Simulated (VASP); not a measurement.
# AlGaN2 (Amm2) in VASP: single point with LDA

Aim: the single point of AlGaN2 with LDA.

All numbers are computed with VASP 6.6.1; they aren't measurements. Logs are shortened: lines on timing, memory, paths and dates and some standing lists are left out, and cuts for length are marked.

## Step 1: The cell of the first run

Symmetry: Amm2, No. 38, orthorhombic system. The conventional cell has a = 3.141 Å, b = 3.141 Å, c = 17.695 Å, α = 90.00°, β = 90.00°, γ = 90.00°. Within 2.5 Å of Al (site symmetry mm2) lie 4 N at 1.89 Å. Al (site symmetry mm2) has 4 N at 1.89 Å within 2.5 Å. Within 2.6 Å of Ga (site symmetry mm2) lie 4 N at 1.95 Å. Ga (site symmetry mm2) has 6 N at 1.95 to 2.50 Å within 2.6 Å. N (site symmetry mm2) has 2 Al at 1.89 Å and 4 Ga at 2.50 Å within 2.6 Å. N (site symmetry mm2) has 2 Al at 1.89 Å and 2 Ga at 1.95 Å within 2.5 Å. N (site symmetry mm2) has 2 Al at 1.89 Å and 2 Ga at 1.95 Å within 2.5 Å. Within 2.5 Å of N (site symmetry mm2) lie 2 Al at 1.89 Å and 2 Ga at 1.95 Å.

## Step 2: Single point, LDA

INCAR reads:

```
ALGO = Normal
EDIFF = 1E-6
ENCUT = 600
GGA = CA
GGA_COMPAT = F
ISIF = 2
ISMEAR = 0
ISYM = 0
LASPH = T
LCHARG = T
LELF = T
LREAL = F
LVHAR = T
LWAVE = F
NBANDS = 36
NELM = 120
PREC = Accurate
SIGMA = 0.05
```

KPOINTS reads:

```
k-points
0
Gamma
  7 7 3
```

POSCAR reads:

```
AlGaN2
1.0
   -3.1408770487      0.0000000000      0.0000000000
    0.0000000000     -3.1408770487      0.0000000000
    0.0000000000     -1.5704385244      8.8476758800
Al Ga N
2 2 4
Direct
    0.5000000000      0.0922750000      0.8154500000
    0.5000000000      0.3422750000      0.3154500000
    0.0000000000     -0.2827250000      0.5654500000
    0.0000000000     -0.0327250000      0.0654500000
    0.5000000000     -0.4672912025      0.9345824050
    0.5000000000     -0.2172912025      0.4345824050
    0.0000000000      0.1518412025      0.6963175950
    0.0000000000      0.4018412025      0.1963175950
```

Potentials or basis: VASP PAW LDA potentials, release 64 (Al, Ga_d, N).

Run with:

```console
cat potpaw_LDA.64/Al/POTCAR potpaw_LDA.64/Ga_d/POTCAR potpaw_LDA.64/N/POTCAR > POTCAR
mpirun -np 1 vasp_std > vasp.out
```

OUTCAR:

```text
EDIFF = 1E-6
   ENCUT = 600
   GGA = CA
   ISIF = 2
   ISMEAR = 0
   ISYM = 0
   LASPH = T
   LREAL = F
   NELM = 120
   PREC = Accurate

 ion  position               nearest neighbor table
   1  0.500  0.092  0.815-   5 1.89   7 1.89   7 1.89   5 1.89   4 2.71   4 2.71   3 3.13   3 3.13
                             3 3.13   3 3.13
   2  0.500  0.342  0.315-   6 1.89   8 1.89   8 1.89   6 1.89   4 3.13   4 3.13   3 3.13   3 3.13
                             3 3.13   4 3.13   4 3.13   3 3.13
   3  0.000  0.717  0.565-   7 1.95   6 1.95   6 1.95   7 1.95   2 3.13   2 3.13   1 3.13   1 3.13
                             1 3.13   2 3.13   2 3.13   1 3.13
   4  0.000  0.967  0.065-   8 1.95   8 1.95   1 2.71   1 2.71   2 3.13   2 3.13   2 3.13   2 3.13

   5  0.500  0.533  0.935-   1 1.89   1 1.89
   6  0.500  0.783  0.435-   2 1.89   2 1.89   3 1.95   3 1.95
   7  0.000  0.152  0.696-   1 1.89   1 1.89   3 1.95   3 1.95
   8  0.000  0.402  0.196-   2 1.89   2 1.89   4 1.95   4 1.95

IMPORTANT INFORMATION: All symmetrisations will be switched off!
NOSYMM: (Re-)initialisation of all symmetry stuff for point group C_1.

----------------------------------------------------------------------------------------

                                     Primitive cell

  volume of cell :      87.2833

  direct lattice vectors                    reciprocal lattice vectors
    -3.140877049  0.000000000  0.000000000    -0.318382409  0.000000000  0.000000000
     0.000000000 -3.140877049  0.000000000     0.000000000 -0.318382409 -0.056512016
     0.000000000 -1.570438524  8.847675880     0.000000000  0.000000000  0.113024032

  length of vectors
     3.140877049  3.140877049  8.985969377     0.318382409  0.323358881  0.113024032

  position of ions in fractional coordinates (direct lattice)
     0.500000000  0.092275000  0.815450000
     0.500000000  0.342275000  0.315450000
     0.000000000  0.717275000  0.565450000
     0.000000000  0.967275000  0.065450000
     0.500000000  0.532708797  0.934582405
     0.500000000  0.782708797  0.434582405
     0.000000000  0.151841203  0.696317595
     0.000000000  0.401841203  0.196317595

  ion indices of the primitive-cell ions
   primitive index   ion index
                 1           1
                 2           2
                 3           3
                 4           4
                 5           5
                 6           6
                 7           7
                 8           8

----------------------------------------------------------------------------------------

 KPOINTS: k-points
[... 92 lines left out ...]
   EDIFFG = 0.1E-04   stopping-criterion for IOM
   NSW    =      0    number of steps for IOM
   IBRION =     -1    ionic relax: 0-MD 1-quasi-New 2-CG
   NFREE  =      0    steps in history (QN), initial steepest desc. (CG)
   ISIF   =      2    stress and relaxation
   ISYM   =      0    0-nonsym 1-usesym 2-fastsym
   POTIM  = 0.5000    time-step for ionic-motion
   TEBEG  =    0.0;   TEEND  =   0.0 temperature during run
   PSTRESS=    0.0 pullay stress
   NELECT =      52.0000    total number of electrons
   NUPDOWN=      -1.0000    fix difference up-down
   EMIN   =  10.00;   EMAX   =-10.00  energy-range for DOS
   EFERMI =   0.00;   METHOD = LEGACY
   ISMEAR =     0;   SIGMA  =   0.05  broadening in eV -4-tet -1-fermi 0-gaus
   EFERMI_NEDOS =   21; number of points for ismear=-14 and -15
   IALGO  =     38    algorithm
   IMIX   =      4    mixing-type and parameters
     AMIX     =   0.40;   BMIX     =  1.00
     AMIX_MAG =   1.60;   BMIX_MAG =  1.00
  volume/ion in A,a.u.               =      10.91        73.63
  Fermi-wavevector in a.u.,A,eV,Ry     =   1.377523  2.603141 25.818009  1.897570
  Thomas-Fermi vector in A             =   2.502669
   LORBIT       =      0    0 simple, 1 ext, 2 COOP (PROOUT), +10 PAW based schemes
   GGA     = CA    functional components
   LHFCALC =     F    Hartree Fock is set to
   AEXX    =    0.0000 exact exchange contribution
   IVDW    =     0    specifies the selected vdW correction
   LEPSILON=     F    determine dielectric tensor
   LRPA    =     F    only Hartree local field effects (RPA)
 non-spin polarized calculation
 Gauss-broadening in eV      SIGMA  =   0.05
  energy-cutoff  :      600.00
  volume of cell :       87.28
 maximum number of plane-waves:      2940
 NGX is ok and might be reduce to    28
   NGX = 13   NGY = 13   NGZ = 35

 number of electron      52.0000013 magnetization

 Free energy of the ion-electron system (eV)
  ---------------------------------------------------
  ext. energy  EPLUGINS =         0.00000000
  ---------------------------------------------------
  free energy    TOTEN  =       -57.52500801 eV

  energy without entropy =      -57.52294041  energy(sigma->0) =      -57.52397421

 E-fermi :   6.3043     XC(G=0): -11.7887

 val. band max:        6.2866100844   @ k =   0.0000  -0.4286   0.3333
 cond. band min:       6.3190218018   @ k =   0.4286   0.4286   0.3333
 fundamental gap:      0.0324117175
 Fermi energy:         6.3043249674

 k-point     1 :       0.0000    0.0000    0.0000
  band No.  band energies     occupation
      1      -9.9843      2.00000
      2      -9.1954      2.00000
      3      -8.9157      2.00000
      4      -8.6704      2.00000
      5      -8.6255      2.00000
      6      -8.5514      2.00000
[... 925 lines left out ...]
     35      16.0062      0.00000
     36      16.4822      0.00000

 [... further k-points ...]
[... 5 lines left out ...]
  --------------------------------------------------------------------------------------
  -------------------------------------------------------------------------------------
  Total       -0.6625642    -11.2313066      2.0726370     -0.0000033     -0.0034336     -0.0000009
  in kB      -12.1620684   -206.1625547     38.0454517     -0.0000612     -0.0630282     -0.0000173
  external PRESSURE =     -60.0930571 kB  Pullay stress =       0.0000000 kB

 VOLUME and BASIS-vectors are now :
 -----------------------------------------------------------------------------
  energy-cutoff  :      600.00
  volume of cell :       87.28
      direct lattice vectors                 reciprocal lattice vectors
    -3.140877049  0.000000000  0.000000000    -0.318382409  0.000000000  0.000000000
     0.000000000 -3.140877049  0.000000000     0.000000000 -0.318382409 -0.056512016
     0.000000000 -1.570438524  8.847675880     0.000000000  0.000000000  0.113024032

 POSITION                                       TOTAL-FORCE (eV/Angst)
 -----------------------------------------------------------------------------------
     -1.57044     -1.57044      7.21484        -0.000001     -0.000647     -0.978336
     -1.57044     -1.57044      2.79100        -0.000002     -0.000208      0.468429
      0.00000     -3.14088      5.00292         0.000000      0.000173      0.221594
      0.00000     -3.14088      0.57908         0.000002     -0.001200     -0.137000
     -1.57044     -3.14088      8.26888         0.000001      0.002737      0.105859
     -1.57044     -3.14088      3.84504        -0.000001      0.000564     -0.058202
      0.00000     -1.57044      6.16079        -0.000002     -0.000297     -0.509700
      0.00000     -1.57044      1.73695         0.000004     -0.001121      0.887356
 -----------------------------------------------------------------------------------
    total drift:                                0.000010     -0.000210      0.001377

  FREE ENERGIE OF THE ION-ELECTRON SYSTEM (eV)
  ---------------------------------------------------
  free  energy   TOTEN  =       -57.5250080148 eV

  energy  without entropy=      -57.5229404052  energy(sigma->0) =      -57.52397421
```

stdout:

```text
POSCAR found type information on POSCAR AlGaN
 POSCAR found :  3 types and       8 ions
 scaLAPACK will be used
 LDA part: xc-table for (Slater(with rela. corr.)+CA(PZ))
 , standard interpolation
 -----------------------------------------------------------------------------
|                                                                             |
|           W    W    AA    RRRRR   N    N  II  N    N   GGGG   !!!           |
|           W    W   A  A   R    R  NN   N  II  NN   N  G    G  !!!           |
|           W    W  A    A  R    R  N N  N  II  N N  N  G       !!!           |
|           W WW W  AAAAAA  RRRRR   N  N N  II  N  N N  G  GGG   !            |
|           WW  WW  A    A  R   R   N   NN  II  N   NN  G    G                |
|           W    W  A    A  R    R  N    N  II  N    N   GGGG   !!!           |
|                                                                             |
|     Your reciprocal lattice and k-lattice belong to different lattice       |
|     classes:                                                                |
|                                                                             |
|        The reciprocal lattice is base centered orthorhombic,                |
|        whereas your k-lattice is simple monoclinic.                         |
|                                                                             |
|     Results are often still useful ...                                      |
|                                                                             |
 -----------------------------------------------------------------------------

 POSCAR, INCAR and KPOINTS ok, starting setup
 FFT: planning ... GRIDC
 FFT: planning ... GRID_SOFT
 FFT: planning ... GRID
 WAVECAR not read
 entering main loop
```

Run time: 9.7 min. Hardware: 1 thread of Oxide Virtual Turin-like, shared host; peak memory 0.31 GiB.

What came out:

| Property | Result |
| --- | --- |
| Free energy | -57.5250 eV |
| Pressure | -6.0 GPa |
| Largest force | 0.978 eV/Å |
| Band gap on the k mesh | 0.03 eV (least direct gap 0.79 eV) |

Forces on the atoms (eV/Å):
```
Al   0.000 -0.001 -0.978
Al   0.000  0.000  0.468
Ga   0.000  0.000  0.222
Ga   0.000 -0.001 -0.137
N    0.000  0.003  0.106
N    0.000  0.001 -0.058
N    0.000  0.000 -0.510
N    0.000 -0.001  0.887
```

Caveat: the stress differs along the axes, from -21 to 4 GPa; semilocal functionals underestimate gaps, and a narrow one can read as zero. A k mesh can miss the band edges.
